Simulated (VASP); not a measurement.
Crystal: LuH2.

```xyz
3
Lattice="3.1700 0.0000 0.0000 -1.5850 2.7453 0.0000 0.0000 0.0000 3.4870" Properties=species:S:1:pos:R:3 pbc="T T T"
Lu    0.0000    0.0000    0.0000
H     0.0000    1.8302    1.7435
H     1.5850    0.9151    1.7435
```

| Item | Value |
| --- | --- |
| Program | VASP 6.6.1 |
| Task | relaxation of cell and atoms |
| Functional | LDA |
| Potentials or basis | VASP PAW PBE potentials, release 64 (Lu, H) |
| Cutoff | 600 eV |
| k mesh | 8 × 8 × 7 |
| Occupations | gaussian, width 0.1 eV |
| Spin | no spin polarisation |

At the start: pressure -6.1 GPa; volume 10.12 Å³/atom.

Where does the relaxation end?

Over 8 steps the energy falls by 196.4 meV/atom and the volume is 9.05 Å³/atom (-10.5 %); space group P6/mmm (No. 191, to 0.1 Å) before and after.

The path:
```tsv
step	energy change (eV)	largest force (eV/Å)	pressure (GPa)	volume (Å³)
1	0.0000	0.0000	-6.13	30.35
2	-0.3754	0.0000	-4.14	28.59
3	-0.5849	0.0000	2.06	26.57
4	-0.5846	0.0000	1.69	26.65
5	-0.5888	0.0000	-0.01	27.13
6	-0.5890	0.0000	-0.25	27.22
7	-0.5890	0.0000	-0.26	27.23
8	-0.5892	0.0000	-0.03	27.16
```

Final structure:
```xyz
3
Lattice="3.2836 0.0000 0.0000 -1.6418 2.8436 0.0000 0.0000 0.0000 2.9089" Properties=species:S:1:pos:R:3 pbc="T T T"
Lu    0.0000    0.0000    0.0000
H     0.0000    1.8958    1.4544
H     1.6418    0.9479    1.4544
```

Caveat: a cell axis changed by over 15 % at a fixed basis, so the end point is rough; the PAW data sets were made with another functional, which shifts forces and pressure a little; an odd number of electrons without spin polarisation forces a metal; a magnetic or distorted state may lie lower.

The LDA cell relaxation behind this (3 atoms in its input) took 1.9 min of wall time on one MPI rank of Intel Xeon (Emerald Rapids). The command was `mpirun -np 1 vasp_std > vasp.out`. The host was shared with other jobs, which can slow a run.
